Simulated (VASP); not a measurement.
Wanted: the native input for a VASP 6.6.1 run.

```
Task                   : single point
Functional             : PBE
Potentials or basis    : VASP PAW PBE potentials, release 64 (Tl_d, Br)
Cutoff                 : 500 eV
k mesh                 : 8 × 8 × 8
Occupations            : gaussian, width 0.02 eV
Spin                   : no spin polarisation
Dipole correction      : no
Further INCAR settings : ALGO = Normal; EDIFF = 1e-06; NBANDS = 17
```

The structure of TlBr lies in POSCAR:

```
TlBr
1.0
    3.9554698000      0.0000000000      0.0000000000
    0.0000000000      3.9554698000      0.0000000000
    0.0000000000      0.0000000000      3.9554698000
Tl Br
1 1
Direct
    0.0000000000      0.0000000000      0.0000000000
    0.5000000000      0.5000000000      0.5000000000
```

This cell differs from its parent crystal: strained.

The input as run:

INCAR

```
SYSTEM = TlBr
PREC = Accurate
ENCUT = 500
EDIFF = 1E-6
ISMEAR = 0
SIGMA = 0.02
LREAL = .FALSE.
LASPH = .TRUE.
NELM = 120
ALGO = Normal
ISIF = 2
LWAVE = .FALSE.
LCHARG = .FALSE.
GGA = PE
NBANDS = 17
GGA_COMPAT = .FALSE.
```

KPOINTS

```
regular mesh
0
G
  8 8 8
  0 0 0
```

Potentials or basis: VASP PAW PBE potentials, release 64 (Tl_d, Br).

Launch:

```console
$ cat potpaw_PBE.64/Tl_d/POTCAR potpaw_PBE.64/Br/POTCAR > POTCAR
$ mpirun -np 1 vasp_std > vasp.out
```

Results of the run:

| Item | Value |
| --- | --- |
| Pressure | 1.7 GPa |
| Band gap on the k mesh | 1.81 eV |

Caveat: the cell differs from its parent crystal (strained); spin-orbit coupling is left out, which moves the levels of the heavy elements.

It took 36 s on 1 thread of Intel Xeon 8259CL, on a shared host, peak memory 0.19 GiB.
